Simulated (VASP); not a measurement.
# In4Sb3As (P-4m2) in VASP: relaxation of cell and atoms with PBE

Aim: the relaxation of cell and atoms of In4Sb3As with PBE.

Program: VASP 6.6.1. These are calculated values, not measurements. Logs are shortened: lines on timing, memory, paths and dates and some standing lists are left out, and cuts for length are marked.

## 1. The cell of the first run

Symmetry: P-4m2, No. 115, tetragonal system. The conventional cell has a = 4.463 Å, b = 4.463 Å, c = 12.622 Å, α = 90.00°, β = 90.00°, γ = 90.00°. Within 3.6 Å of As (site symmetry -4m2) lie 4 In at 2.73 Å. In (site symmetry 2mm) has 2 As at 2.73 Å and 2 Sb at 2.73 Å within 3.6 Å. Within 3.6 Å of In (site symmetry 2mm) lie 4 Sb at 2.73 Å. Within 3.6 Å of Sb (site symmetry 2mm) lie 4 In at 2.73 Å. Within 3.6 Å of Sb (site symmetry -4m2) lie 4 In at 2.73 Å.

## 2. Relaxation of cell and atoms, PBE

File INCAR:

```
SYSTEM = In4Sb3As
ALGO     = Normal         ! electronic algorithm
EDIFF    = 1E-7           ! SCF threshold, eV
EDIFFG   = -0.005         ! ionic threshold
ENCUT    = 600            ! plane-wave cutoff, eV
GGA      = PE             ! functional
IBRION   = 2              ! ionic algorithm
ISIF     = 3              ! what is computed and relaxed
ISMEAR   = -1             ! smearing method
LASPH    = .TRUE.         ! aspherical terms in the spheres
LCHARG   = .FALSE.        ! write CHGCAR
LREAL    = .FALSE.        ! projectors in reciprocal space
LWAVE    = .FALSE.        ! write WAVECAR
NELM     = 100            ! most SCF steps
NSW      = 80             ! ionic steps
PREC     = Accurate       ! precision mode
SIGMA    = 0.02           ! smearing width, eV
```

File KPOINTS:

```
k-points
0
G
  6 6 2
  0 0 0
```

File POSCAR:

```
In4Sb3As
1.0
    4.4626028879      0.0000000000      0.0000000000
    0.0000000000      4.4626028879      0.0000000000
    0.0000000000      0.0000000000     12.6221470551
As In Sb
1 4 3
Direct
    0.0000000000      0.0000000000      0.0000000000
    0.0000000000      0.5000000000      0.8750000000
    0.5000000000      0.0000000000      0.6250000000
    0.0000000000      0.5000000000      0.3750000000
    0.5000000000      0.0000000000      0.1250000000
    0.5000000000      0.5000000000      0.7500000000
    0.0000000000      0.0000000000      0.5000000000
    0.5000000000      0.5000000000      0.2500000000
```

Potentials or basis: VASP PAW PBE potentials, release 64 (As, In_d, Sb).

The run is started by

```bash
> cat potpaw_PBE.64/As/POTCAR potpaw_PBE.64/In_d/POTCAR potpaw_PBE.64/Sb/POTCAR > POTCAR
> mpirun -np 1 vasp_std > vasp.out
```

OUTCAR:

```text
SYSTEM = In4Sb3As
   EDIFF = 1E-7
   EDIFFG = -0.005
   ENCUT = 600
   GGA = PE
   IBRION = 2
   ISIF = 3
   ISMEAR = -1
   LASPH = .TRUE.
   LREAL = .FALSE.
   NELM = 100
   NSW = 80
   PREC = Accurate

 ion  position               nearest neighbor table
   1  0.000  0.000  0.000-   2 2.73   5 2.73   2 2.73   5 2.73
   2  0.000  0.500  0.875-   1 2.73   6 2.73   1 2.73   6 2.73
   3  0.500  0.000  0.625-   6 2.73   7 2.73   6 2.73   7 2.73
   4  0.000  0.500  0.375-   7 2.73   8 2.73   7 2.73   8 2.73
   5  0.500  0.000  0.125-   1 2.73   8 2.73   8 2.73   1 2.73
   6  0.500  0.500  0.750-   2 2.73   3 2.73   3 2.73   2 2.73
   7  0.000  0.000  0.500-   3 2.73   4 2.73   4 2.73   3 2.73
   8  0.500  0.500  0.250-   4 2.73   5 2.73   5 2.73   4 2.73

  LATTYP: Found a simple tetragonal cell.
 ALAT       =     4.4626028879
 C/A-ratio  =     2.8284271247

  Lattice vectors:

 A1 = (   4.4626028879,   0.0000000000,   0.0000000000)
 A2 = (   0.0000000000,   4.4626028879,   0.0000000000)
 A3 = (   0.0000000000,   0.0000000000,  12.6221470551)

Analysis of symmetry for initial positions (statically):
=====================================================================
 Subroutine PRICEL returns:
 Original cell was already a primitive cell.

 Routine SETGRP: Setting up the symmetry group for a
 simple tetragonal supercell.

 Subroutine GETGRP returns: Found  8 space group operations
 (whereof  8 operations were pure point group operations)
 out of a pool of 16 trial point group operations.

The static configuration has the point symmetry D_2d.

Analysis of symmetry for dynamics (positions and initial velocities):
=====================================================================
 Subroutine PRICEL returns:
 Original cell was already a primitive cell.

 Routine SETGRP: Setting up the symmetry group for a
 simple tetragonal supercell.

 Subroutine GETGRP returns: Found  8 space group operations
 (whereof  8 operations were pure point group operations)
 out of a pool of 16 trial point group operations.

The dynamic configuration has the point symmetry D_2d.

 Subroutine INISYM returns: Found  8 space group operations
 (whereof  8 operations are pure point group operations),
 and found     1 'primitive' translations

----------------------------------------------------------------------------------------

                                     Primitive cell

  volume of cell :     251.3678

[... 89 lines left out ...]
   ISPIN  =      1    spin polarized calculation?
   LNONCOLLINEAR =      F non collinear calculations
   LSORBIT =      F    spin-orbit coupling
   LASPH  =      T    aspherical Exc in radial PAW
   ENCUT  =  600.0 eV  44.10 Ry    6.64 a.u.   8.91  8.91 25.21*2*pi/ulx,y,z
   NELM   =    100;   NELMIN=  2; NELMDL= -5     # of ELM steps
   EDIFF  = 0.1E-06   stopping-criterion for ELM
   LREAL  =      F    real-space projection
   EDIFFG = -.5E-02   stopping-criterion for IOM
   NSW    =     80    number of steps for IOM
   IBRION =      2    ionic relax: 0-MD 1-quasi-New 2-CG
   NFREE  =      1    steps in history (QN), initial steepest desc. (CG)
   ISIF   =      3    stress and relaxation
   ISYM   =      2    0-nonsym 1-usesym 2-fastsym
   POTIM  = 0.5000    time-step for ionic-motion
   TEBEG  =    0.0;   TEEND  =   0.0 temperature during run
   PSTRESS=    0.0 pullay stress
   NELECT =      72.0000    total number of electrons
   NUPDOWN=      -1.0000    fix difference up-down
   EMIN   =  10.00;   EMAX   =-10.00  energy-range for DOS
   EFERMI =   0.00;   METHOD = LEGACY
   ISMEAR =    -1;   SIGMA  =   0.02  broadening in eV -4-tet -1-fermi 0-gaus
   EFERMI_NEDOS =   21; number of points for ismear=-14 and -15
   IALGO  =     38    algorithm
   IMIX   =      4    mixing-type and parameters
     AMIX     =   0.40;   BMIX     =  1.00
     AMIX_MAG =   1.60;   BMIX_MAG =  1.00
  volume/ion in A,a.u.               =      31.42       212.04
  Fermi-wavevector in a.u.,A,eV,Ry     =   1.079152  2.039301 15.844909  1.164568
  Thomas-Fermi vector in A             =   2.215109
   LORBIT       =      0    0 simple, 1 ext, 2 COOP (PROOUT), +10 PAW based schemes
   GGA     = PE    functional components
   LHFCALC =     F    Hartree Fock is set to
   AEXX    =    0.0000 exact exchange contribution
   IVDW    =     0    specifies the selected vdW correction
   LEPSILON=     F    determine dielectric tensor
   LRPA    =     F    only Hartree local field effects (RPA)
 conjugate gradient relaxation of ions
 non-spin polarized calculation
  energy-cutoff  :      600.00
  volume of cell :      251.37
 maximum number of plane-waves:      8440
 NGX is ok and might be reduce to    36
   NGX = 17   NGY = 17   NGZ = 51

--------------------------------------- Ionic step        1  -------------------------------------------

 number of electron      72.0000024 magnetization

 Free energy of the ion-electron system (eV)
  ---------------------------------------------------
  ext. energy  EPLUGINS =         0.00000000
  ---------------------------------------------------
  free energy    TOTEN  =       -27.86442781 eV

  energy without entropy =      -27.86322595  energy(sigma->0) =      -27.86382688

 E-fermi :   5.3239     XC(G=0):  -8.9073

 val. band max:        5.3115753709   @ k =   0.0000   0.0000   0.0000
 cond. band min:       5.7911881418   @ k =   0.5000   0.0000   0.0000
 fundamental gap:      0.4796127709
 Fermi energy:         5.3239195098

 k-point     1 :       0.0000    0.0000    0.0000
  band No.  band energies     occupation
      1      -9.5129      2.00000
      2      -9.4604      2.00000
      3      -9.4145      2.00000
      4      -9.4145      2.00000
      5      -9.3850      2.00000
      6      -9.3850      2.00000
[... 1028 lines left out ...]
  FREE ENERGIE OF THE ION-ELECTRON SYSTEM (eV)
  ---------------------------------------------------
  free  energy   TOTEN  =       -28.3504804562 eV

  energy  without entropy=      -28.3493733364  energy(sigma->0) =      -28.34992690

[... ionic steps 4 to 11 ...]

--------------------------------------- Ionic step       12  -------------------------------------------

 number of electron      71.9999957 magnetization

------------------------ aborting loop because EDIFF is reached ----------------------------------------
[... 79 lines left out ...]
--------------------------------------- Ionic step       14  -------------------------------------------

 number of electron      71.9999957 magnetization

 Free energy of the ion-electron system (eV)
  ---------------------------------------------------
  ext. energy  EPLUGINS =         0.00000000
  ---------------------------------------------------
  free energy    TOTEN  =       -28.43811169 eV

  energy without entropy =      -28.43705094  energy(sigma->0) =      -28.43758131

 E-fermi :   4.3148     XC(G=0):  -8.4827

 val. band max:        4.3086282631   @ k =   0.0000   0.0000   0.0000
 cond. band min:       4.5566683979   @ k =   0.5000   0.0000   0.0000
 fundamental gap:      0.2480401347
 Fermi energy:         4.3148132319

 k-point     1 :       0.0000    0.0000    0.0000
  band No.  band energies     occupation
      1     -10.2455      2.00000
      2     -10.1848      2.00000
      3     -10.1832      2.00000
      4     -10.1683      2.00000
      5     -10.1683      2.00000
      6     -10.1485      2.00000
[... 944 lines left out ...]
  FREE ENERGIE OF THE ION-ELECTRON SYSTEM (eV)
  ---------------------------------------------------
  free  energy   TOTEN  =       -28.4381116868 eV

  energy  without entropy=      -28.4370509389  energy(sigma->0) =      -28.43758131

 reached required accuracy - stopping structural energy minimisation
```

OSZICAR:

```text
N       E                     dE             d eps       ncg     rms          rms(c)
DAV:   1     0.696847051084E+03    0.69685E+03   -0.34091E+04  1720   0.197E+03
DAV:   2     0.596182333314E+02   -0.63723E+03   -0.62767E+03  1728   0.474E+02
DAV:   3    -0.238647985376E+02   -0.83483E+02   -0.80945E+02  2019   0.186E+02
DAV:   4    -0.283392036864E+02   -0.44744E+01   -0.44563E+01  2058   0.436E+01
[... 158 lines left out ...]
DAV:   7    -0.284381114590E+02   -0.16951E-06   -0.94600E-08   947   0.378E-03    0.702E-04
DAV:   8    -0.284381115503E+02   -0.91304E-07   -0.39554E-08   920   0.203E-03
  13 F= -.28438112E+02 E0= -.28437581E+02  d E =-.172577E-04
       N       E                     dE             d eps       ncg     rms          rms(c)
DAV:   1    -0.284381116863E+02   -0.22734E-06   -0.64697E-06  2359   0.225E-02    0.234E-03
DAV:   2    -0.284381116868E+02   -0.48385E-09   -0.31225E-07  1421   0.687E-03
  14 F= -.28438112E+02 E0= -.28437581E+02  d E =-.173942E-04
```

CONTCAR:

```text
In4Sb3As
   1.00000000000000
     4.6209469890465122   -0.0000000000000000   -0.0000000000000000
    -0.0000000000000000    4.6209469890465122    0.0000000000000000
    -0.0000000000000000    0.0000000000000000   13.0103147298884068
  As              In              Sb
     1     4     3
Direct
     0.0000000000000000    0.0000000000000000    0.0000000000000000
     0.0000000000000000    0.5000000000000000    0.8873840190577701
     0.5000000000000000    0.0000000000000000    0.6294055599444892
     0.0000000000000000    0.5000000000000000    0.3705944400555108
     0.5000000000000000    0.0000000000000000    0.1126159809422299
     0.5000000000000000    0.5000000000000000    0.7583341323242967
     0.0000000000000000    0.0000000000000000    0.5000000000000000
     0.5000000000000000    0.5000000000000000    0.2416658676757035

  0.00000000E+00  0.00000000E+00  0.00000000E+00
  0.00000000E+00  0.00000000E+00  0.00000000E+00
  0.00000000E+00  0.00000000E+00  0.00000000E+00
  0.00000000E+00  0.00000000E+00  0.00000000E+00
  0.00000000E+00  0.00000000E+00  0.00000000E+00
  0.00000000E+00  0.00000000E+00  0.00000000E+00
  0.00000000E+00  0.00000000E+00  0.00000000E+00
  0.00000000E+00  0.00000000E+00  0.00000000E+00
```

Run time: 75 min. Hardware: 1 thread of Intel Xeon 8259CL, shared host; peak memory 0.57 GiB.

Results:

```
Free energy                           : -28.4381 eV
Relaxed volume                        : 34.73 Å³/atom
Relaxed cell                          : a = 4.621 Å, b = 4.621 Å, c = 13.010 Å, α = 90.00°, β = 90.00°, γ = 90.00°
Space group after relaxing (to 0.1 Å) : P-4m2 (No. 115)
Energy gained by relaxing             : 71.7 meV/atom
Ionic steps                           : 14
Pressure after relaxing               : 0.0 GPa
Largest force after relaxing          : 0.005 eV/Å
Band gap on the k mesh                : zero (filled and empty bands touch)
```

Forces on the atoms (eV/Å):
```
As   0.000  0.000  0.000
In   0.000  0.000 -0.004
In   0.000  0.000 -0.005
In   0.000  0.000  0.005
In   0.000  0.000  0.004
Sb   0.000  0.000 -0.004
Sb   0.000  0.000  0.000
Sb   0.000  0.000  0.004
```

The path:
```tsv
step	energy change (eV)	largest force (eV/Å)	pressure (GPa)	volume (Å³)
1	0.0000	1.1315	5.37	251.37
2	-0.4361	0.3854	-1.57	291.66
3	-0.4861	0.5416	-0.22	280.61
4	-0.5141	0.3728	-0.13	279.68
5	-0.5458	0.3141	0.15	277.13
6	-0.5610	0.1753	-0.05	278.41
7	-0.5675	0.1610	-0.30	280.03
8	-0.5716	0.0624	0.26	276.06
9	-0.5726	0.0831	0.09	277.27
10	-0.5737	0.0058	-0.02	277.99
11	-0.5737	0.0082	-0.01	277.94
12	-0.5737	0.0075	-0.01	277.96
13	-0.5737	0.0054	0.01	277.81
14	-0.5737	0.0050	0.01	277.81
```

Final structure:
```cif
data_structure
_symmetry_space_group_name_H-M 'P 1'
_symmetry_Int_Tables_number 1
_cell_length_a 4.6209
_cell_length_b 4.6209
_cell_length_c 13.0103
_cell_angle_alpha 90.000
_cell_angle_beta 90.000
_cell_angle_gamma 90.000
_cell_volume 277.81
loop_
_atom_site_label
_atom_site_type_symbol
_atom_site_fract_x
_atom_site_fract_y
_atom_site_fract_z
_atom_site_occupancy
As1 As 0.00000 0.00000 0.00000 1
In1 In 0.00000 0.50000 0.88738 1
In2 In 0.50000 0.00000 0.62941 1
In3 In 0.00000 0.50000 0.37059 1
In4 In 0.50000 0.00000 0.11262 1
Sb1 Sb 0.50000 0.50000 0.75833 1
Sb2 Sb 0.00000 0.00000 0.50000 1
Sb3 Sb 0.50000 0.50000 0.24167 1
```

Caveat: semilocal functionals underestimate gaps, and a narrow one can read as zero; spin-orbit coupling is left out, which moves the levels of the heavy elements.

The gap in the log of VASP goes by the Fermi energy; the results here count the filled bands.